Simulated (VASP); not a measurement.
A run of VASP 6.6.1 is set up as follows.

File INCAR:

```
SYSTEM = W2N
PREC = Accurate ; ENCUT = 520
EDIFF = 1E-7 ; ISMEAR = 0
SIGMA = 0.15 ; LREAL = .FALSE.
LASPH = .TRUE. ; NELM = 80
ALGO = Normal ; ISIF = 2
LWAVE = .FALSE. ; LCHARG = .FALSE.
GGA = PS ; NBANDS = 60
```

KPOINTS

```
regular mesh
0
G
  18 18 4
  0 0 0
```

POSCAR

```
W2N
1.0
    2.6903657418      0.0000000000      0.0000000000
   -1.3451828709      2.3299250779      0.0000000000
    0.0000000000      0.0000000000     16.0555490960
W N
6 3
Direct
    0.0000000000      0.0000000000      0.0759303595
    0.0000000000      0.0000000000      0.9240696405
    0.3333333333      0.6666666667      0.2625177070
    0.6666666667      0.3333333333      0.7374822930
    0.3333333333      0.6666666667      0.4176067740
    0.6666666667      0.3333333333      0.5823932260
    0.0000000000      0.0000000000      0.5000000000
    0.3333333333      0.6666666667      0.1506839325
    0.6666666667      0.3333333333      0.8493160675
```

Potentials or basis: VASP PAW PBE potentials, release 64 (W_sv, N).

Launch:

```console
$ cat potpaw_PBE.64/W_sv/POTCAR potpaw_PBE.64/N/POTCAR > POTCAR
$ mpirun -np 1 vasp_std > vasp.out
```

What does it give for the largest force?

2.624 eV/Å.

What does it give for the band gap on the k mesh?

Zero (an odd number of electrons rules out a gap without spin polarisation).

Forces on the atoms (eV/Å):
```
W    0.000  0.000 -1.240
W    0.000  0.000  1.240
W    0.000  0.000  2.624
W    0.000  0.000 -2.624
W    0.000  0.000 -1.282
W    0.000  0.000  1.282
N    0.000  0.000  0.000
N    0.000  0.000 -0.921
N    0.000  0.000  0.921
```

Caveat: the cell differs from its parent crystal (strain -0.040 along x and y, -0.080 along z); the PAW data sets were made with another functional, which shifts forces and pressure a little; spin-orbit coupling is left out, which moves the levels of the heavy elements.

Time and hardware: the PBEsol single point behind this (9 atoms in its input) needed 20 min (wall time) on one MPI rank of Intel Xeon 8259CL. The host was shared with other jobs, which can slow a run.
